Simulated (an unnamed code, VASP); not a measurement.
## Two plane-wave programs on Sc2GaS

```xyz
4
Lattice="3.5811 0.0000 0.0000 0.0000 3.5811 0.0000 0.0000 0.0000 7.6997" Properties=species:S:1:pos:R:3 pbc="T T T"
Sc    1.7906    0.0000    1.7484
Sc    0.0000    1.7906    5.9513
Ga    0.0000    0.0000    3.8498
S     1.7906    1.7906    0.0000
```

Change from the starting cell: species swapped into the ZnCdS2 type (P-4m2, No. 115).

Alike in both runs: functional PBE; k mesh 12 × 12 × 8; occupations gaussian, width 0.1 eV; no spin polarisation.

The unnamed code relaxed the structure, and its values are those at the end. VASP's run is a single point on that final structure, the one shown.

|  | VASP | unnamed code |
| --- | --- | --- |
| version | VASP 6.6.1 | unnamed code |
| potentials or method | VASP PAW PBE potentials, release 64 (Sc_sv, Ga_d, S) | scalar-relativistic, plane waves, PAW |
| plane-wave cutoff (eV) | 520 | 420 |
| valence electrons in the cell | 41 | 41 |

```csv
,VASP,unnamed code,unnamed code less VASP
gap on the k mesh at the Fermi level (eV),none,none,-
pressure (GPa),0.1,0.0,-0.08
rms of the force components (eV/Å),0.008,0.001,-0.0070
```

A gap of «none» marks a metal or a gap that the smearing closes. The functional is the same, so the differences come from potentials, cutoffs and numerics.

Cost of the runs:

|  | unnamed code | VASP |
| --- | --- | --- |
| wall time | 6.6 min | not given |
| run on | 1 thread | 1 core |
| processor | Intel Xeon Platinum 8175M (Skylake/Cascade Lake) | AMD EPYC 9R45 (Zen 5) |
| launch command | `dft run input.yaml --threads 1 --pin off --max-ram 2560MiB --backend cpu --events-out ev --progress --plain --runs-dir out` | `mpirun -np 1 vasp_std > vasp.out` |

Each time is that of a single run on a shared host, so it is rough. The unnamed code's time covers its whole relaxation, of 7 steps. The unnamed code was a development build. These times show the scale of the cost.
